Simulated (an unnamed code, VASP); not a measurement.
# Two plane-wave programs on MoS2

```
CELL_PARAMETERS angstrom
1.58000 0.91221 6.15000
-1.58000 0.91221 6.15000
0.00000 -1.82443 6.15000
ATOMIC_POSITIONS crystal
Mo 0.00000 0.00000 0.00000
S 0.41700 0.41700 0.41700
S 0.25000 0.25000 0.25000
```

Alike in both runs: task relaxation of cell and atoms; functional revPBE; dispersion D4; k mesh 10 × 10 × 10; occupations fermi-dirac, width 0.05 eV; no spin polarisation.

|  | VASP | unnamed code |
| --- | --- | --- |
| version | VASP 6.6.1 | unnamed code |
| potentials or method | VASP PAW PBE potentials, release 64 (Mo_sv, S) | unnamed-code PAW |
| plane-wave cutoff (eV) | 600 | 420 |
| valence electrons in the cell | 26 | 26 |

VASP gave:

```
gap on the k mesh at the Fermi level, each at its own relaxed structure (eV)  : 0.68
relaxed volume (Å³/atom)                                                      : 16.66
relaxed length of the cell vector where the two differ most in proportion (Å) : 6.120
```

Question: What did the unnamed code give for the same quantities?

Answer: gap on the k mesh at the Fermi level, each at its own relaxed structure (eV): 0.66; relaxed volume (Å³/atom): 16.65; relaxed length of the cell vector where the two differ most in proportion (Å): 6.116.

VASP's potentials were made for PBE, not for revPBE.

Noted on the unnamed code's run: the plane-wave basis is chosen anew once the cell has moved, so the energies of steps on either side of that aren't comparable.

Run times:

- unnamed code: 71 s of wall time on 2 threads of an Intel Xeon at 2.5 GHz (Skylake/Cascade Lake), started by `dft run input.yaml --threads 2 --pin off --max-ram 5632MiB --backend cpu --events-out ev --progress --plain --runs-dir out`.

Each time is that of a single run on a host shared with other jobs, which can slow it. The unnamed code's time covers its whole relaxation, of 6 steps. The unnamed code was a development build.
